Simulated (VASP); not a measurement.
# CmAs (Pm-3m) in VASP: single point with PBEsol

Aim: the single point of CmAs with PBEsol.

Program: VASP 6.6.1. These are calculated values, not measurements. Logs are shortened: lines on timing, memory, paths and dates and some standing lists are left out, and cuts for length are marked.

### Step 1. The cell of the first run

Symmetry: Pm-3m, No. 221, cubic system. The conventional cell has a = 3.679 Å, b = 3.679 Å, c = 3.679 Å, α = 90.00°, β = 90.00°, γ = 90.00°. Cm (site symmetry m-3m) has 8 As at 3.19 Å and 6 Cm at 3.68 Å within 4.2 Å. Within 4.2 Å of As (site symmetry m-3m) lie 8 Cm at 3.19 Å and 6 As at 3.68 Å.

### Step 2. Single point, PBEsol, collinear spin

INCAR

```
SYSTEM = CmAs
PREC = Accurate ; ENCUT = 520
EDIFF = 1E-6 ; ISMEAR = 0
SIGMA = 0.05 ; LREAL = .FALSE.
LASPH = .TRUE. ; NELM = 150
ALGO = Fast ; ISIF = 2
LWAVE = .FALSE. ; LCHARG = .FALSE.
ISPIN = 2 ; MAGMOM = 7 0
LORBIT = 11 ; LMAXMIX = 6
GGA = PS ; NBANDS = 22
```

KPOINTS

```
Automatic mesh
0
G
  10 10 10
  0 0 0
```

POSCAR

```
CmAs
1.0
    3.6794485134      0.0000000000      0.0000000000
    0.0000000000      3.6794485134      0.0000000000
    0.0000000000      0.0000000000      3.6794485134
Cm As
1 1
Direct
    0.0000000000      0.0000000000      0.0000000000
    0.5000000000      0.5000000000      0.5000000000
```

Potentials or basis: VASP PAW PBE potentials, release 64 (Cm, As).

The run is started by

```console
> cat potpaw_PBE.64/Cm/POTCAR potpaw_PBE.64/As/POTCAR > POTCAR
> mpirun -np 1 vasp_std > vasp.out
```

OUTCAR:

```text
SYSTEM = CmAs
   PREC = Accurate
   ENCUT = 520
   EDIFF = 1E-6
   ISMEAR = 0
   LREAL = .FALSE.
   LASPH = .TRUE.
   NELM = 150
   ISIF = 2
   ISPIN = 2
   LORBIT = 11
   GGA = PS

 ion  position               nearest neighbor table
   1  0.000  0.000  0.000-   2 3.19   2 3.19   2 3.19   2 3.19   2 3.19   2 3.19   2 3.19   2 3.19

   2  0.500  0.500  0.500-   1 3.19   1 3.19   1 3.19   1 3.19   1 3.19   1 3.19   1 3.19   1 3.19

  LATTYP: Found a simple cubic cell.
 ALAT       =     3.6794485134

  Lattice vectors:

 A1 = (   3.6794485134,   0.0000000000,   0.0000000000)
 A2 = (   0.0000000000,   3.6794485134,   0.0000000000)
 A3 = (   0.0000000000,   0.0000000000,   3.6794485134)

Analysis of symmetry for initial positions (statically):
=====================================================================
 Subroutine PRICEL returns:
 Original cell was already a primitive cell.

 Routine SETGRP: Setting up the symmetry group for a
 simple cubic supercell.

 Subroutine GETGRP returns: Found 48 space group operations
 (whereof 48 operations were pure point group operations)
 out of a pool of 48 trial point group operations.

The static configuration has the point symmetry O_h .

Analysis of symmetry for dynamics (positions and initial velocities):
=====================================================================
 Subroutine PRICEL returns:
 Original cell was already a primitive cell.

 Routine SETGRP: Setting up the symmetry group for a
 simple cubic supercell.

 Subroutine GETGRP returns: Found 48 space group operations
 (whereof 48 operations were pure point group operations)
 out of a pool of 48 trial point group operations.

The dynamic configuration has the point symmetry O_h .

Analysis of structural, dynamic, and magnetic symmetry:
=====================================================================
 Subroutine PRICEL returns:
 Original cell was already a primitive cell.

 Routine SETGRP: Setting up the symmetry group for a
 simple cubic supercell.

 Subroutine GETGRP returns: Found 48 space group operations
 (whereof 48 operations were pure point group operations)
 out of a pool of 48 trial point group operations.

The overall configuration has the point symmetry O_h .

 Subroutine INISYM returns: Found 48 space group operations
 (whereof 48 operations are pure point group operations),
 and found     1 'primitive' translations

----------------------------------------------------------------------------------------

                                     Primitive cell

  volume of cell :      49.8136

  direct lattice vectors                    reciprocal lattice vectors
     3.679448513  0.000000000  0.000000000     0.271779859  0.000000000  0.000000000
     0.000000000  3.679448513  0.000000000     0.000000000  0.271779859  0.000000000
     0.000000000  0.000000000  3.679448513     0.000000000  0.000000000  0.271779859

  length of vectors
     3.679448513  3.679448513  3.679448513     0.271779859  0.271779859  0.271779859

  position of ions in fractional coordinates (direct lattice)
     0.000000000  0.000000000  0.000000000
     0.500000000  0.500000000  0.500000000

  ion indices of the primitive-cell ions
   primitive index   ion index
                 1           1
                 2           2

----------------------------------------------------------------------------------------

 KPOINTS: Automatic mesh

Automatic generation of k-mesh.
 Grid dimensions read from file:
 generate k-points for:   10   10   10

 Generating k-lattice:

  Cartesian coordinates                     Fractional coordinates (reciprocal lattice)
     0.027177986  0.000000000  0.000000000     0.100000000  0.000000000  0.000000000
     0.000000000  0.027177986  0.000000000     0.000000000  0.100000000  0.000000000
     0.000000000  0.000000000  0.027177986     0.000000000  0.000000000  0.100000000

  Length of vectors
     0.027177986  0.027177986  0.027177986

  Shift w.r.t. Gamma in fractional coordinates (k-lattice)
     0.000000000  0.000000000  0.000000000

 Subroutine IBZKPT returns following result:
 ===========================================

 Found     56 irreducible k-points:

 Following reciprocal coordinates:
            Coordinates               Weight
  0.000000  0.000000  0.000000      1.000000
  0.100000  0.000000  0.000000      6.000000
  0.200000  0.000000  0.000000      6.000000
  0.300000  0.000000  0.000000      6.000000
  0.400000  0.000000  0.000000      6.000000
  0.500000  0.000000  0.000000      3.000000
[... 16 lines left out ...]
  0.200000  0.100000  0.100000     24.000000
  0.300000  0.100000  0.100000     24.000000
 [... further k-points ...]
   k-points           NKPTS =     56   k-points in BZ     NKDIM =     56   number of bands    NBANDS=     22
   number of dos      NEDOS =    301   number of ions     NIONS =      2
   total plane-waves  NPLWV =  21952
   dimension x,y,z NGX =    28 NGY =   28 NGZ =   28
   dimension x,y,z NGXF=    56 NGYF=   56 NGZF=   56
   ions per type =               1   1
   NGX,Y,Z   is equivalent  to a cutoff of  12.65, 12.65, 12.65 a.u.
   NGXF,Y,Z  is equivalent  to a cutoff of  25.30, 25.30, 25.30 a.u.
 SYSTEM =  CmAs
   PREC   = accura    normal or accurate (medium, high low for compatibility)
   ISTART =      0    job   : 0-new  1-cont  2-samecut
   ICHARG =      2    charge: 1-file 2-atom 10-const
   ISPIN  =      2    spin polarized calculation?
   LNONCOLLINEAR =      F non collinear calculations
   LSORBIT =      F    spin-orbit coupling
   LASPH  =      T    aspherical Exc in radial PAW
   ENCUT  =  520.0 eV  38.22 Ry    6.18 a.u.   6.84  6.84  6.84*2*pi/ulx,y,z
   NELM   =    150;   NELMIN=  2; NELMDL= -5     # of ELM steps
   EDIFF  = 0.1E-05   stopping-criterion for ELM
   LREAL  =      F    real-space projection
   EDIFFG = 0.1E-04   stopping-criterion for IOM
   NSW    =      0    number of steps for IOM
   IBRION =     -1    ionic relax: 0-MD 1-quasi-New 2-CG
   NFREE  =      0    steps in history (QN), initial steepest desc. (CG)
   ISIF   =      2    stress and relaxation
   ISYM   =      2    0-nonsym 1-usesym 2-fastsym
   POTIM  = 0.5000    time-step for ionic-motion
   TEBEG  =    0.0;   TEEND  =   0.0 temperature during run
   PSTRESS=    0.0 pullay stress
   NELECT =      23.0000    total number of electrons
   NUPDOWN=      -1.0000    fix difference up-down
   EMIN   =  10.00;   EMAX   =-10.00  energy-range for DOS
   EFERMI =   0.00;   METHOD = LEGACY
   ISMEAR =     0;   SIGMA  =   0.05  broadening in eV -4-tet -1-fermi 0-gaus
   EFERMI_NEDOS =   21; number of points for ismear=-14 and -15
   IALGO  =     68    algorithm
   IMIX   =      4    mixing-type and parameters
     AMIX     =   0.40;   BMIX     =  1.00
     AMIX_MAG =   1.60;   BMIX_MAG =  1.00
  volume/ion in A,a.u.               =      24.91       168.08
  Fermi-wavevector in a.u.,A,eV,Ry     =   1.265323  2.391114 21.783501  1.601042
  Thomas-Fermi vector in A             =   2.398582
   LORBIT       =     11    0 simple, 1 ext, 2 COOP (PROOUT), +10 PAW based schemes
   GGA     = PS    functional components
   LHFCALC =     F    Hartree Fock is set to
   AEXX    =    0.0000 exact exchange contribution
   IVDW    =     0    specifies the selected vdW correction
   LEPSILON=     F    determine dielectric tensor
   LRPA    =     F    only Hartree local field effects (RPA)
 spin polarized calculation
 RMM-DIIS sequential band-by-band and
 Gauss-broadening in eV      SIGMA  =   0.05
  energy-cutoff  :      520.00
  volume of cell :       49.81
 maximum number of plane-waves:      1376
 NGX is ok and might be reduce to    28
   NGX = 13   NGY = 13   NGZ = 13

 number of electron      23.0000000 magnetization       6.9835062

 Free energy of the ion-electron system (eV)
  ---------------------------------------------------
  ext. energy  EPLUGINS =         0.00000000
  ---------------------------------------------------
  free energy    TOTEN  =       -25.07030580 eV

  energy without entropy =      -25.06957719  energy(sigma->0) =      -25.06994149

 E-fermi :   7.9866     XC(G=0): -10.9324

 val. band max:        7.9632885719   @ k =   0.5000   0.5000   0.1000
 cond. band min:       8.0030764127   @ k =   0.5000   0.3000   0.0000
 fundamental gap:      0.0397878408
 Fermi energy:         7.9865704059

 spin component 1

 k-point     1 :       0.0000    0.0000    0.0000
  band No.  band energies     occupation
      1     -44.1024      1.00000
      2     -13.7535      1.00000
      3     -13.7535      1.00000
      4     -13.7535      1.00000
      5      -3.4726      1.00000
      6       5.1005      1.00000
[... 14 lines left out ...]
     21      12.2400      0.00000
     22      18.1706      0.00000

 k-point     2 :       0.1000    0.0000    0.0000
  band No.  band energies     occupation
      1     -44.1013      1.00000
      2     -13.8058      1.00000
      3     -13.7488      1.00000
      4     -13.7488      1.00000
      5      -3.3523      1.00000
      6       5.0211      1.00000
[... 14 lines left out ...]
     21      12.4469      0.00000
     22      17.4854      0.00000

 k-point     3 :       0.2000    0.0000    0.0000
  band No.  band energies     occupation
      1     -44.0984      1.00000
      2     -13.9390      1.00000
      3     -13.7363      1.00000
      4     -13.7363      1.00000
      5      -3.0184      1.00000
      6       4.6493      1.00000
[... 14 lines left out ...]
     21      12.9546      0.00000
     22      16.2701      0.00000
[... 476 lines left out ...]
 k-point    23 :       0.2000    0.1000    0.1000
  band No.  band energies     occupation
      1     -44.0962      1.00000
      2     -13.9273      1.00000
      3     -13.7857      1.00000
      4     -13.7770      1.00000
      5      -2.8366      1.00000
      6       4.6495      1.00000
[... 14 lines left out ...]
     21      14.3991      0.00000
     22      16.8152      0.00000

 k-point    24 :       0.3000    0.1000    0.1000
  band No.  band energies     occupation
      1     -44.0926      1.00000
      2     -14.0824      1.00000
      3     -13.7688      1.00000
      4     -13.7608      1.00000
      5      -2.4311      1.00000
      6       3.8799      1.00000
[... 14 lines left out ...]
     21      14.5776      0.00000
     22      15.8676      0.00000

 [... further k-points ...]

 spin component 2

 k-point     1 :       0.0000    0.0000    0.0000
  band No.  band energies     occupation
      1     -40.4724      1.00000
      2     -11.0588      1.00000
      3     -11.0588      1.00000
      4     -11.0588      1.00000
      5      -3.4399      1.00000
      6       7.6471      1.00000
[... 14 lines left out ...]
     21      13.5479      0.00000
     22      18.6801      0.00000

 k-point     2 :       0.1000    0.0000    0.0000
  band No.  band energies     occupation
      1     -40.4710      1.00000
      2     -11.1281      1.00000
      3     -11.0524      1.00000
      4     -11.0524      1.00000
      5      -3.3132      1.00000
      6       6.7832      1.00000
[... 14 lines left out ...]
     21      13.7046      0.00000
     22      18.0214      0.00000

 k-point     3 :       0.2000    0.0000    0.0000
  band No.  band energies     occupation
      1     -40.4673      1.00000
      2     -11.3022      1.00000
      3     -11.0356      1.00000
      4     -11.0356      1.00000
      5      -2.9672      1.00000
      6       5.4457      1.00000
[... 14 lines left out ...]
     21      14.1062      0.00000
     22      16.8289      0.00000
[... 476 lines left out ...]
 k-point    23 :       0.2000    0.1000    0.1000
  band No.  band energies     occupation
      1     -40.4646      1.00000
      2     -11.2860      1.00000
      3     -11.1005      1.00000
      4     -11.0849      1.00000
      5      -2.7863      1.00000
      6       5.4846      1.00000
[... 14 lines left out ...]
     21      15.4310      0.00000
     22      17.3848      0.00000

 k-point    24 :       0.3000    0.1000    0.1000
  band No.  band energies     occupation
      1     -40.4601      1.00000
      2     -11.4823      1.00000
      3     -11.0770      1.00000
      4     -11.0629      1.00000
      5      -2.3868      1.00000
      6       4.3786      1.00000
[... 14 lines left out ...]
     21      15.4322      0.00000
     22      16.4628      0.00000

 [... further k-points ...]
[... 5 lines left out ...]
  --------------------------------------------------------------------------------------
  -------------------------------------------------------------------------------------
  Total       -2.4339170     -2.4339170     -2.4339170      0.0000000      0.0000000     -0.0000000
  in kB      -78.2831265    -78.2831265    -78.2831265      0.0000000      0.0000000     -0.0000000
  external PRESSURE =     -78.2831265 kB  Pullay stress =       0.0000000 kB

 VOLUME and BASIS-vectors are now :
 -----------------------------------------------------------------------------
  energy-cutoff  :      520.00
  volume of cell :       49.81
      direct lattice vectors                 reciprocal lattice vectors
     3.679448513  0.000000000  0.000000000     0.271779859  0.000000000  0.000000000
     0.000000000  3.679448513  0.000000000     0.000000000  0.271779859  0.000000000
     0.000000000  0.000000000  3.679448513     0.000000000  0.000000000  0.271779859

 POSITION                                       TOTAL-FORCE (eV/Angst)
 -----------------------------------------------------------------------------------
      0.00000      0.00000      0.00000         0.000000      0.000000      0.000000
      1.83972      1.83972      1.83972         0.000000      0.000000      0.000000
 -----------------------------------------------------------------------------------
    total drift:                               -0.000000      0.000000     -0.000000

  FREE ENERGIE OF THE ION-ELECTRON SYSTEM (eV)
  ---------------------------------------------------
  free  energy   TOTEN  =       -25.0703057987 eV

  energy  without entropy=      -25.0695771909  energy(sigma->0) =      -25.06994149

 total charge

# of ion       s       p       d       f       tot
--------------------------------------------------
    1        2.168   6.204   0.678   7.039  16.089
    2        1.228   1.514   0.019   0.000   2.761
--------------------------------------------------
tot          3.395   7.718   0.697   7.039  18.850

 magnetization (x)

# of ion       s       p       d       f       tot
--------------------------------------------------
    1        0.037  -0.096   0.214   6.600   6.755
    2       -0.002  -0.112   0.005   0.000  -0.109
--------------------------------------------------
tot          0.035  -0.209   0.219   6.600   6.646
```

It took 5.5 min on 1 thread of Intel Xeon Platinum 8375C at 2.90GHz (Ice Lake), shared host; peak memory 0.27 GiB.

What came out:

| Quantity | Value |
| --- | --- |
| Free energy | -25.0703 eV |
| Pressure | -7.8 GPa |
| Band gap on the k mesh | zero (filled and empty bands overlap) |
| Net moment | 6.98 μB per cell |
| Site moments | Cm +6.75; As -0.11 μB |
| Valence electrons inside the program's atomic spheres | Cm 16.09; As 2.76 |

Caveat: the magnetic or orbital state may not be the lowest; the cell stands under tension; the PAW data sets were made with another functional, which shifts forces and pressure a little; spin-orbit coupling is left out, which moves the levels of the heavy elements.

The gap in the log of VASP goes by the Fermi energy; the results here count the filled bands.